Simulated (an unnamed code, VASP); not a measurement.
CuNiAu in VASP and in the unnamed code

The input INCAR:

```
PREC = Accurate ; ENCUT = 600
EDIFF = 1E-6 ; ISMEAR = -4
SIGMA = 0.1 ; LREAL = F
LASPH = T ; NELM = 120
ALGO = Normal ; ISIF = 2
LWAVE = F ; LCHARG = F
GGA = PE ; NBANDS = 23
GGA_COMPAT = F
```

KPOINTS

```
regular mesh
0
Gamma
  4 4 1
```

POSCAR

```
CuNiAu
1.0
    2.7458229106      0.0000000000      0.0000000000
   -1.3729114553      2.3779523948      0.0000000000
    0.0000000000      0.0000000000      6.3409791168
Cu Ni Au
1 1 1
Direct
    0.0000000000      0.0000000000      0.3509230000
    0.6666666667      0.3333333333      0.6512210000
    0.3333333333      0.6666666667      0.9978560000
```

Input for the unnamed code:

```yaml
crystal:
  lattice:
    - [2.7458229106, 0.0, 0.0]
    - [-1.3729114553, 2.3779523948, 0.0]
    - [0.0, 0.0, 6.3409791168]
  atoms:
    - { symbol: Cu, position: [0.0, 0.0, 0.350923] }
    - { symbol: Ni, position: [0.6666666667, 0.3333333333, 0.651221] }
    - { symbol: Au, position: [0.3333333333, 0.6666666667, 0.997856] }
basis:
  ecutwfc: 420
kpoints:
  mp_grid: { grid: [4, 4, 1] }
hamiltonian:
  xc: pbe
scf:
  occupations: { method: tetrahedron_uncorrected }
  n_extra_bands: 30
output:
  forces: true
  stress: true
  eigenvalues: true
```

Alike in both runs: task single point; functional PBE; k mesh 4 × 4 × 1; no spin polarisation.

|  | VASP | unnamed code |
| --- | --- | --- |
| version | VASP 6.6.1 | unnamed code |
| potentials or method | VASP PAW PBE potentials, release 64 (Cu, Ni, Au), cutoff 600 eV | scalar-relativistic, plane waves, PAW |
| occupations | tetrahedron | tetrahedron-uncorrected |
| valence electrons in the cell | 32 | 56 |

|  | VASP | unnamed code | unnamed code less VASP |
| --- | --- | --- | --- |
| gap on the k mesh at the Fermi level (eV) | none | none | - |
| pressure (GPa) | 4.4 | 4.5 | +0.05 |
| traceless stress, the component that is largest in VASP (GPa) | 0.43 | 0.45 | +0.026 |
| rms of the force components (eV/Å) | 0.021 | 0.017 | -0.0042 |

Atom by atom the forces differ by 0.006 eV/Å (rms over components). A gap of «none» marks a metal or a gap that the smearing closes. VASP's potentials hold 32 valence electrons a cell and the unnamed code's 56, so a difference there can come from the potentials and not from the codes. The unnamed code's warnings: band table not solved further.

The k mesh is coarse, so the values compare programs but aren't converged. Spin-orbit coupling is off throughout.

Time and hardware:

|  | VASP | unnamed code |
| --- | --- | --- |
| wall time | not given | 0.96 s |
| run on | 1 core | 1 thread |
| processor | Intel Xeon 8259CL | not recorded |
| launch command | `mpirun -np 1 vasp_std > vasp.out` | `dft run input.yaml --threads 1 --pin off --max-ram 1331MiB --backend cpu --events-out ev --progress --plain --runs-dir out` |

Each run was timed once on a host shared with other jobs, which can slow it. A run may also have computed things that aren't shown. The unnamed code was a development build. These times show the scale of the cost.
